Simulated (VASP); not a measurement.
# Mo (Im-3m) in VASP: single point with r2SCAN+rVV10

Aim: the single point of Mo with r2SCAN+rVV10.

All numbers are computed with VASP 6.6.1; they aren't measurements. Logs are shortened: lines on timing, memory, paths and dates and some standing lists are left out, and cuts for length are marked.

## 1. The cell of the first run

The structure is cubic, space group Im-3m (No. 229). The conventional cell has a = 3.143 Å, b = 3.143 Å, c = 3.143 Å, α = 90.00°, β = 90.00°, γ = 90.00°. Within 3.6 Å of Mo (site symmetry m-3m) lie 14 Mo at 2.72 to 3.14 Å.

## 2. Single point, r2SCAN+rVV10

POSCAR

```
Mo
1.0
   -1.5717351849      1.5717351849      1.5717351849
    1.5717351849     -1.5717351849      1.5717351849
    1.5717351849      1.5717351849     -1.5717351849
Mo
1
Direct
    0.0000000000      0.0000000000      0.0000000000
```

INCAR.step1

```
  PREC = Accurate
  ENCUT = 550
  ISMEAR = 0
  SIGMA = 0.1
  LREAL = F
  LASPH = T
  NELM = 120
  NBANDS = 13
  GGA = PE
  ALGO = Normal
  EDIFF = 1E-5
  LWAVE = T
  LCHARG = F
  GGA_COMPAT = F
```

INCAR.step2

```
  PREC = Accurate
  ENCUT = 550
  EDIFF = 1E-6
  ISMEAR = 0
  SIGMA = 0.1
  LREAL = F
  LASPH = T
  NELM = 120
  ALGO = Normal
  ISIF = 2
  LWAVE = F
  LCHARG = F
  METAGGA = R2SCAN
  LMIXTAU = T
  LUSE_VDW = T
  IVDW_NL = 2
  BPARAM = 11.95
  CPARAM = 0.0093
  NBANDS = 13
  ISTART = 1
  GGA_COMPAT = F
```

KPOINTS

```
Automatic mesh
0
Gamma
  18 18 18
```

Potentials or basis: VASP PAW PBE potentials, release 64 (Mo_sv).

Command:

```console
$ cat potpaw_PBE.64/Mo_sv/POTCAR > POTCAR
$ cp INCAR.step1 INCAR
$ mpirun -np 1 vasp_std > vasp.out
$ cp INCAR.step2 INCAR
$ mpirun -np 1 vasp_std > vasp.out
```

OUTCAR:

```text
PREC = Accurate
   ENCUT = 550
   EDIFF = 1E-6
   ISMEAR = 0
   LREAL = F
   LASPH = T
   NELM = 120
   ISIF = 2
   METAGGA = R2SCAN
   IVDW_NL = 2
   BPARAM = 11.95
   ISTART = 1

 ion  position               nearest neighbor table
   1  0.000  0.000  0.000-

  LATTYP: Found a body centered cubic cell.
 ALAT       =     3.1434703698

  Lattice vectors:

 A1 = (  -1.5717351849,   1.5717351849,   1.5717351849)
 A2 = (   1.5717351849,  -1.5717351849,   1.5717351849)
 A3 = (   1.5717351849,   1.5717351849,  -1.5717351849)

Analysis of symmetry for initial positions (statically):
=====================================================================
 Subroutine PRICEL returns:
 Original cell was already a primitive cell.

 Routine SETGRP: Setting up the symmetry group for a
 body centered cubic supercell.

 Subroutine GETGRP returns: Found 48 space group operations
 (whereof 48 operations were pure point group operations)
 out of a pool of 48 trial point group operations.

The static configuration has the point symmetry O_h .

Analysis of symmetry for dynamics (positions and initial velocities):
=====================================================================
 Subroutine PRICEL returns:
 Original cell was already a primitive cell.

 Routine SETGRP: Setting up the symmetry group for a
 body centered cubic supercell.

 Subroutine GETGRP returns: Found 48 space group operations
 (whereof 48 operations were pure point group operations)
 out of a pool of 48 trial point group operations.

The dynamic configuration has the point symmetry O_h .

 Subroutine INISYM returns: Found 48 space group operations
 (whereof 48 operations are pure point group operations),
 and found     1 'primitive' translations

----------------------------------------------------------------------------------------

                                     Primitive cell

  volume of cell :      15.5310

  direct lattice vectors                    reciprocal lattice vectors
    -1.571735185  1.571735185  1.571735185     0.000000000  0.318119747  0.318119747
     1.571735185 -1.571735185  1.571735185     0.318119747  0.000000000  0.318119747
     1.571735185  1.571735185 -1.571735185     0.318119747  0.318119747  0.000000000

  length of vectors
     2.722325196  2.722325196  2.722325196     0.449889261  0.449889261  0.449889261

  position of ions in fractional coordinates (direct lattice)
     0.000000000  0.000000000  0.000000000

  ion indices of the primitive-cell ions
   primitive index   ion index
                 1           1

----------------------------------------------------------------------------------------

 KPOINTS: Automatic mesh

Automatic generation of k-mesh.
 Grid dimensions read from file:
 generate k-points for:   18   18   18

 Generating k-lattice:

  Cartesian coordinates                     Fractional coordinates (reciprocal lattice)
     0.000000000  0.017673319  0.017673319     0.055555556  0.000000000  0.000000000
     0.017673319  0.000000000  0.017673319     0.000000000  0.055555556  0.000000000
     0.017673319  0.017673319  0.000000000     0.000000000  0.000000000  0.055555556

  Length of vectors
     0.024993848  0.024993848  0.024993848

  Shift w.r.t. Gamma in fractional coordinates (k-lattice)
     0.000000000  0.000000000  0.000000000

 Subroutine IBZKPT returns following result:
 ===========================================

 Found    195 irreducible k-points:

 Following reciprocal coordinates:
            Coordinates               Weight
  0.000000  0.000000  0.000000      1.000000
  0.055556  0.000000  0.000000     12.000000
  0.111111  0.000000  0.000000     12.000000
  0.166667  0.000000  0.000000     12.000000
  0.222222  0.000000  0.000000     12.000000
  0.277778  0.000000  0.000000     12.000000
[... 16 lines left out ...]
  0.333333  0.111111  0.000000     48.000000
  0.388889  0.111111  0.000000     48.000000
 [... further k-points ...]
   k-points           NKPTS =    195   k-points in BZ     NKDIM =    195   number of bands    NBANDS=     13
   number of dos      NEDOS =    301   number of ions     NIONS =      1
   total plane-waves  NPLWV =  13824
   dimension x,y,z NGX =    24 NGY =   24 NGZ =   24
   dimension x,y,z NGXF=    48 NGYF=   48 NGZF=   48
   ions per type =               1
   NGX,Y,Z   is equivalent  to a cutoff of  14.66, 14.66, 14.66 a.u.
   NGXF,Y,Z  is equivalent  to a cutoff of  29.31, 29.31, 29.31 a.u.
 SYSTEM =  unknown system
   PREC   = accura    normal or accurate (medium, high low for compatibility)
   ISTART =      1    job   : 0-new  1-cont  2-samecut
   ICHARG =      0    charge: 1-file 2-atom 10-const
   ISPIN  =      1    spin polarized calculation?
   LNONCOLLINEAR =      F non collinear calculations
   LSORBIT =      F    spin-orbit coupling
   LASPH  =      T    aspherical Exc in radial PAW
   ENCUT  =  550.0 eV  40.42 Ry    6.36 a.u.   5.21  5.21  5.21*2*pi/ulx,y,z
   NELM   =    120;   NELMIN=  2; NELMDL=  0     # of ELM steps
   EDIFF  = 0.1E-05   stopping-criterion for ELM
   LREAL  =      F    real-space projection
   EDIFFG = 0.1E-04   stopping-criterion for IOM
   NSW    =      0    number of steps for IOM
   IBRION =     -1    ionic relax: 0-MD 1-quasi-New 2-CG
   NFREE  =      0    steps in history (QN), initial steepest desc. (CG)
   ISIF   =      2    stress and relaxation
   ISYM   =      2    0-nonsym 1-usesym 2-fastsym
   POTIM  = 0.5000    time-step for ionic-motion
   TEBEG  =    0.0;   TEEND  =   0.0 temperature during run
   PSTRESS=    0.0 pullay stress
   NELECT =      14.0000    total number of electrons
   NUPDOWN=      -1.0000    fix difference up-down
   EMIN   =  10.00;   EMAX   =-10.00  energy-range for DOS
   EFERMI =   0.00;   METHOD = LEGACY
   ISMEAR =     0;   SIGMA  =   0.10  broadening in eV -4-tet -1-fermi 0-gaus
   EFERMI_NEDOS =   21; number of points for ismear=-14 and -15
   IALGO  =     38    algorithm
   IMIX   =      4    mixing-type and parameters
     AMIX     =   0.40;   BMIX     =  1.00
     AMIX_MAG =   1.60;   BMIX_MAG =  1.00
  volume/ion in A,a.u.               =      15.53       104.81
  Fermi-wavevector in a.u.,A,eV,Ry     =   1.581435  2.988480 34.027328  2.500938
  Thomas-Fermi vector in A             =   2.681511
   LORBIT       =      0    0 simple, 1 ext, 2 COOP (PROOUT), +10 PAW based schemes
   METAGGA = R2SCAN    functional components
   LHFCALC =     F    Hartree Fock is set to
   AEXX    =    0.0000 exact exchange contribution
   IVDW_NL    =     2    kernel type
   BPARAM     =11.9500
   IVDW    =     0    specifies the selected vdW correction
   LEPSILON=     F    determine dielectric tensor
   LRPA    =     F    only Hartree local field effects (RPA)
 non-spin polarized calculation
 Gauss-broadening in eV      SIGMA  =   0.10
  energy-cutoff  :      550.00
  volume of cell :       15.53
 maximum number of plane-waves:       470
 NGX is ok and might be reduce to    24

 number of electron      14.0000002 magnetization

 Free energy of the ion-electron system (eV)
  ---------------------------------------------------
  ext. energy  EPLUGINS =         0.00000000
  ---------------------------------------------------
  free energy    TOTEN  =       -25.85346428 eV

  energy without entropy =      -25.85067676  energy(sigma->0) =      -25.85207052

 E-fermi :  12.6586     XC(G=0): -14.6994

 val. band max:       12.6527440548   @ k =  -0.3889   0.4444   0.2778
 cond. band min:      12.6837918130   @ k =  -0.1667   0.1667   0.1111
 fundamental gap:      0.0310477582
 Fermi energy:        12.6585531522

 k-point     1 :       0.0000    0.0000    0.0000
  band No.  band energies     occupation
      1     -50.5669      2.00000
      2     -23.0222      2.00000
      3     -23.0222      2.00000
      4     -23.0222      2.00000
      5       4.9447      2.00000
      6      11.2125      2.00000
      7      11.2125      2.00000
      8      11.2125      2.00000
      9      14.5715      0.00000
     10      14.5715      0.00000
     11      28.1350      0.00000
     12      28.1350      0.00000
     13      28.1350      0.00000

 k-point     2 :       0.0556    0.0000    0.0000
  band No.  band energies     occupation
      1     -50.5580      2.00000
      2     -23.0721      2.00000
      3     -23.0374      2.00000
      4     -23.0225      2.00000
      5       5.0902      2.00000
      6      11.1290      2.00000
      7      11.1981      2.00000
      8      11.3480      2.00000
      9      14.4448      0.00000
     10      14.5723      0.00000
     11      28.2449      0.00000
     12      28.3797      0.00000
     13      28.4225      0.00000

 k-point     3 :       0.1111    0.0000    0.0000
  band No.  band energies     occupation
      1     -50.5324      2.00000
      2     -23.2144      2.00000
      3     -23.0810      2.00000
      4     -23.0236      2.00000
      5       5.5052      2.00000
      6      10.8972      2.00000
      7      11.1371      2.00000
      8      11.7485      2.00000
      9      14.1644      0.00000
     10      14.5806      0.00000
     11      28.5076      0.00000
     12      29.0923      0.00000
     13      29.1342      0.00000
[... 305 lines left out ...]
 k-point    23 :       0.3333    0.1111    0.0000
  band No.  band energies     occupation
      1     -50.2909      2.00000
      2     -24.3592      2.00000
      3     -23.5015      2.00000
      4     -23.0996      2.00000
      5       7.5797      2.00000
      6       9.3310      2.00000
      7      11.9554      2.00000
      8      14.2651      0.00000
      9      15.3751      0.00000
     10      17.3910      0.00000
     11      26.0002      0.00000
     12      26.7810      0.00000
     13      31.5773      0.00000

 k-point    24 :       0.3889    0.1111    0.0000
  band No.  band energies     occupation
      1     -50.2658      2.00000
      2     -24.4658      2.00000
      3     -23.5522      2.00000
      4     -23.1018      2.00000
      5       7.4376      2.00000
      6       9.1944      2.00000
      7      12.6222      1.39329
      8      14.4050      0.00000
      9      15.6122      0.00000
     10      18.3033      0.00000
     11      25.0554      0.00000
     12      26.0426      0.00000
     13      30.6134      0.00000

 [... further k-points ...]

------------------------ aborting loop because EDIFF is reached ----------------------------------------

  FORCE on cell =-STRESS in cart. coord.  units (eV):
  Direction    XX          YY          ZZ          XY          YZ          ZX
  --------------------------------------------------------------------------------------
  -------------------------------------------------------------------------------------
  Total        0.1330824      0.1330824      0.1330824      0.0000000      0.0000000     -0.0000000
  in kB       13.7288119     13.7288119     13.7288119      0.0000000      0.0000000     -0.0000000
  external PRESSURE =      13.7288119 kB  Pullay stress =       0.0000000 kB

 VOLUME and BASIS-vectors are now :
 -----------------------------------------------------------------------------
  energy-cutoff  :      550.00
  volume of cell :       15.53
      direct lattice vectors                 reciprocal lattice vectors
    -1.571735185  1.571735185  1.571735185     0.000000000  0.318119747  0.318119747
     1.571735185 -1.571735185  1.571735185     0.318119747  0.000000000  0.318119747
     1.571735185  1.571735185 -1.571735185     0.318119747  0.318119747  0.000000000

 POSITION                                       TOTAL-FORCE (eV/Angst)
 -----------------------------------------------------------------------------------
      0.00000      0.00000      0.00000         0.000000     -0.000000     -0.000000
 -----------------------------------------------------------------------------------
    total drift:                                0.000000      0.000000      0.000000

  FREE ENERGIE OF THE ION-ELECTRON SYSTEM (eV)
  ---------------------------------------------------
  free  energy   TOTEN  =       -25.8534642823 eV

  energy  without entropy=      -25.8506767580  energy(sigma->0) =      -25.85207052
```

Wall time 2.1 min (1 thread of Intel Xeon 8481C, shared host); peak memory 0.24 GiB.

What came out:

| Property | Result |
| --- | --- |
| Free energy | -25.8535 eV |
| Pressure | 1.4 GPa |
| Band gap on the k mesh | zero (bands 7 and 8 overlap by 5.62 eV) |

Levels at points of the mesh, in eV from the Fermi level:
| k point | band 5 | band 6 | band 7 | band 8 | band 9 | band 10 |
| --- | --- | --- | --- | --- | --- | --- |
| (0.00, 0.00, 0.00) | -7.71 | -1.45 | -1.45 | -1.45 | 1.91 | 1.91 |
| (0.50, 0.00, 0.00) | -5.66 | -3.63 | 1.58 | 1.90 | 2.60 | 4.97 |
| (0.50, 0.50, 0.50) | -5.72 | -5.72 | 4.18 | 4.18 | 4.18 | 9.50 |

Caveat: the PAW data sets were made with another functional, which shifts forces and pressure a little.

The gap in the log of VASP goes by the Fermi energy; the results here count the filled bands.